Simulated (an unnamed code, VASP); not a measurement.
# Two plane-wave programs on HfC

File INCAR:

```
SYSTEM = HfC
ALGO = Normal
EDIFF = 1E-6
ENCUT = 520
GGA = PE
GGA_COMPAT = .FALSE.
ISIF = 2
ISMEAR = 0
LASPH = .TRUE.
LCHARG = .TRUE.
LMAXMIX = 4
LORBIT = 11
LORBMOM = .TRUE.
LREAL = .FALSE.
LSORBIT = .TRUE.
LVHAR = .TRUE.
LWAVE = .FALSE.
MAGMOM = 0 0 0 0 0 0
NBANDS = 26
NELM = 150
PREC = Accurate
SIGMA = 0.05
```

File KPOINTS:

```
k-points
0
G
  12 12 12
  0 0 0
```

Contents of POSCAR:

```
HfC
1.0
    0.0000000000      2.5221072291      2.5221072291
    2.5221072291      0.0000000000      2.5221072291
    2.5221072291      2.5221072291      0.0000000000
Hf C
1 1
Direct
    0.0000000000      0.0000000000      0.0000000000
    0.2500000000      0.2500000000      0.2500000000
```

Input for the unnamed code:

```yaml
crystal:
  lattice:
    - [0.0, 2.5221072291, 2.5221072291]
    - [2.5221072291, 0.0, 2.5221072291]
    - [2.5221072291, 2.5221072291, 0.0]
  atoms:
    - { symbol: Hf, position: [0.0, 0.0, 0.0] }
    - { symbol: C, position: [0.25, 0.25, 0.25] }
basis:
  ecutwfc: 420
  ecutrho_ratio: 4
kpoints:
  mp_grid: { grid: [12, 12, 12] }
hamiltonian:
  xc: pbe
scf:
  occupations: { method: gaussian, width: 0.05 }
output:
  forces: true
  stress: true
  eigenvalues: true
  populations: true
  dos: { projected: true, de: 0.02 }
  write_density: true
  write_potential: true
  elf: true
  volumetric_format: npy
magnetization:
  noncollinear: true
  spin_orbit: true
```

Alike in both runs: task single point; functional PBE; k mesh 12 × 12 × 12; occupations gaussian, width 0.05 eV; non-collinear spin, spin-orbit coupling.

|  | VASP | unnamed code |
| --- | --- | --- |
| version | VASP 6.6.1 | unnamed code |
| potentials or method | VASP PAW PBE potentials, release 64 (Hf_pv, C) | plane waves, PAW |
| plane-wave cutoff (eV) | 520 | 420 |
| valence electrons in the cell | 14 | 30 |

|  | VASP | unnamed code | unnamed code less VASP |
| --- | --- | --- | --- |
| pressure (GPa) | -0.8 | -0.7 | +0.10 |

VASP's potentials hold 14 valence electrons a cell and the unnamed code's 30, so a difference there can come from the potentials and not from the codes.

How long it took:

|  | unnamed code | VASP |
| --- | --- | --- |
| wall time | 24 s | not given |
| run on | 2 threads | 1 core |
| processor | Arm Neoverse N1 | Intel Xeon 6975P-C (Granite Rapids) |
| launch command | `dft run input.yaml --threads 2 --pin off --max-ram 2662MiB --backend cpu --events-out ev --progress --plain --runs-dir out` | `mpirun -np 1 vasp_ncl > vasp.out` |

Each time is that of a single run on a shared host, so it is rough. A time includes anything else that the run computed. The unnamed code was a development build. These times show the scale of the cost.
